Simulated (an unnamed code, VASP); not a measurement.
## Cu in VASP and in the unnamed code

```
Cu
1.0
     2.55616    0.00000    0.00000
    -1.27808    2.21370    0.00000
     0.00000    0.00000    8.34842
Cu
4
Cartesian
  0.0000 0.0000 0.0000
  0.0000 0.0000 4.1742
  0.0000 1.4758 2.0871
  1.2781 0.7379 6.2613
```

Alike in both runs: task relaxation of cell and atoms; functional revPBE; k mesh 14 × 14 × 4; occupations fermi-dirac, width 0.1 eV; no spin polarisation.

|  | VASP | unnamed code |
| --- | --- | --- |
| version | VASP 6.6.1 | unnamed code |
| potentials or method | VASP PAW PBE potentials, release 64 (Cu) | plane waves (420 eV) with PAW, scalar-relativistic |
| plane-wave cutoff (eV) | 600 | 420 |
| valence electrons in the cell | 44 | 76 |

VASP gave:

| Quantity | Value |
| --- | --- |
| relaxed volume (Å³/atom) | 12.34 |
| relaxed length of the cell vector where the two differ most in proportion (Å) | 8.471 |

Which values does the unnamed code return?

Relaxed volume (Å³/atom): 12.28; relaxed length of the cell vector where the two differ most in proportion (Å): 8.456.

VASP's potentials were made for PBE, not for revPBE. VASP's potentials hold 44 valence electrons a cell and the unnamed code's 76, so a difference there can come from the potentials and not from the codes.

How long it took:

- unnamed code: 24 s of wall time on 2 threads of an Arm Neoverse V1, started by `dft run input.yaml --threads 2 --pin off --max-ram 5120MiB --backend cpu --events-out ev --progress --plain --runs-dir out`.

Each time is that of a single run on a host shared with other jobs, which can slow it. The unnamed code's time covers its whole relaxation, of 7 steps. The unnamed code was a development build.
